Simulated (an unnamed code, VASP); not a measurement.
# One calculation of SnO2, two programs

File INCAR:

```
  PREC = Accurate
  ENCUT = 520
  EDIFF = 1E-6
  ISMEAR = 0
  SIGMA = 0.05
  LREAL = F
  LASPH = T
  NELM = 80
  ALGO = Normal
  ISIF = 2
  LWAVE = F
  LCHARG = F
  GGA = PE
  NBANDS = 35
```

Contents of KPOINTS:

```
Automatic mesh
0
Gamma
  6 6 8
```

File POSCAR:

```
SnO2
1.0
    4.7289933970      0.0000000000      0.0000000000
    0.0000000000      4.7290067813      0.0000000000
    0.0000000000      0.0000000000      3.3746096881
Sn O
2 4
Direct
    0.5000000000      0.5000000000      0.5000000000
    0.0000000000      0.0000000000      0.0000000000
    0.3138957232      0.3139536156      0.0000000000
    0.8138957232      0.1860463844      0.5000000000
    0.1861042768      0.8139536156      0.5000000000
    0.6861042768      0.6860463844      0.0000000000
```

Input for the unnamed code:

```yaml
crystal:
  lattice:
    - [4.728993397, 0.0, 0.0]
    - [0.0, 4.7290067813, 0.0]
    - [0.0, 0.0, 3.3746096881]
  atoms:
    - { symbol: Sn, position: [0.5, 0.5, 0.5] }
    - { symbol: Sn, position: [0.0, 0.0, 0.0] }
    - { symbol: O, position: [0.3138957232, 0.3139536156, 0.0] }
    - { symbol: O, position: [0.8138957232, 0.1860463844, 0.5] }
    - { symbol: O, position: [0.1861042768, 0.8139536156, 0.5] }
    - { symbol: O, position: [0.6861042768, 0.6860463844, 0.0] }
basis:
  ecutwfc: 520.0
kpoints:
  mp_grid: { grid: [6, 6, 8] }
hamiltonian:
  xc: pbe
  pseudopotentials: { kind: paw, paw: { folder: soft_1 } }
scf:
  occupations: { method: gaussian, width: 0.05 }
output:
  forces: true
  stress: true
  eigenvalues: true
```

Alike in both runs: task single point; functional PBE; k mesh 6 × 6 × 8; occupations gaussian, width 0.05 eV; no spin polarisation.

|  | VASP | unnamed code |
| --- | --- | --- |
| version | VASP 6.6.1 | unnamed code |
| potentials or method | VASP PAW PBE potentials, release 64 (Sn_d, O) | scalar-relativistic, plane waves, PAW |
| plane-wave cutoff (eV) | 520 | 520 |
| valence electrons in the cell | 52 | 52 |

The unnamed code gave:

- gap on the k mesh at the Fermi level (eV): 0.54
- least direct gap on the mesh (eV): 0.54
- pressure (GPa): -0.9
- traceless stress, the component that is largest in VASP (GPa): -6.67
- rms of the force components (eV/Å): 0.442

**Question.** Which values does VASP return?

**Answer.** gap on the k mesh at the Fermi level (eV): 0.53; least direct gap on the mesh (eV): 0.53; pressure (GPa): -0.2; traceless stress, the component that is largest in VASP (GPa): -6.42; rms of the force components (eV/Å): 0.450.

Atom by atom the forces differ by 0.008 eV/Å (rms over components).

How long it took:

- unnamed code: 2.9 s of wall time on 2 threads of an AMD EPYC 9R45 (Zen 5), started by `dft run input.yaml --threads 2 --pin off --max-ram 4096MiB --backend cpu --events-out ev --progress --plain --runs-dir out`.

Each time is that of a single run on a host shared with other jobs, which can slow it. A run may also have computed things that aren't shown. The unnamed code was a development build.
